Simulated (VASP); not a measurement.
# CO2: single point with PBEsol

Crystal: CO2.

```xyz
6
Lattice="-1.9326 1.9326 2.9586 1.9326 -1.9326 2.9586 1.9326 1.9326 -2.9586" Properties=species:S:1:pos:R:3 pbc="T T T"
C     0.0000    1.9326    1.4793
C     0.0000    0.0000    0.0000
O    -0.9663    1.2658    2.2190
O     2.8989    0.6668   -0.7397
O     0.6668    0.9663    0.7397
O     1.2658    0.9663    3.6983
```

| Quantity | Value |
| --- | --- |
| Program | VASP 6.6.1 |
| Task | single point |
| Functional | PBEsol |
| Potentials or basis | VASP PAW PBE potentials, release 64 (C_h, O_h) |
| Cutoff | 1340 eV |
| k mesh | 8 × 8 × 8 |
| Occupations | gaussian, width 0.02 eV |
| Spin | no spin polarisation |
| Dipole correction | no |
| Further INCAR settings | ALGO = Normal; EDIFF = 1e-06; NBANDS = 25 |

The pressure is 4.6 GPa. The largest force is 0.027 eV/Å and the band gap on the k mesh is 7.65 eV (least direct gap 8.03 eV).

Forces on the atoms (eV/Å):
```
C    0.000  0.000  0.000
C    0.000  0.000  0.000
O    0.000 -0.027  0.000
O    0.000  0.027  0.000
O    0.027  0.000  0.000
O   -0.027  0.000  0.000
```

Stress tensor (GPa, compression positive):
```
4.64 0.00 0.00
0.00 4.64 0.00
0.00 0.00 4.53
```

Levels at points of the mesh, in eV from the valence-band top:
| k point | band 13 | band 14 | band 15 | band 16 | band 17 | band 18 | band 19 | band 20 |
| --- | --- | --- | --- | --- | --- | --- | --- | --- |
| (0.00, 0.00, 0.00) | -1.40 | -0.84 | -0.84 | -0.39 | 7.65 | 9.69 | 9.69 | 9.78 |
| (0.50, 0.00, 0.00) | -1.76 | -1.48 | -0.43 | 0.00 | 8.54 | 9.81 | 10.19 | 10.55 |
| (0.50, 0.50, 0.00) | -0.63 | -0.63 | -0.58 | -0.58 | 9.32 | 9.32 | 10.20 | 10.20 |
| (0.50, 0.50, 0.50) | -2.94 | -2.94 | -0.04 | -0.04 | 8.96 | 8.96 | 11.09 | 11.09 |

It took 2.9 min on 1 thread of Intel(R) Xeon(R) Platinum 8559C (Emerald Rapids), with other jobs on the host, peak memory 0.43 GiB.

Caveat: the cell stands under pressure; the PAW data sets were made with another functional, which shifts forces and pressure a little. A k mesh can miss the band edges.
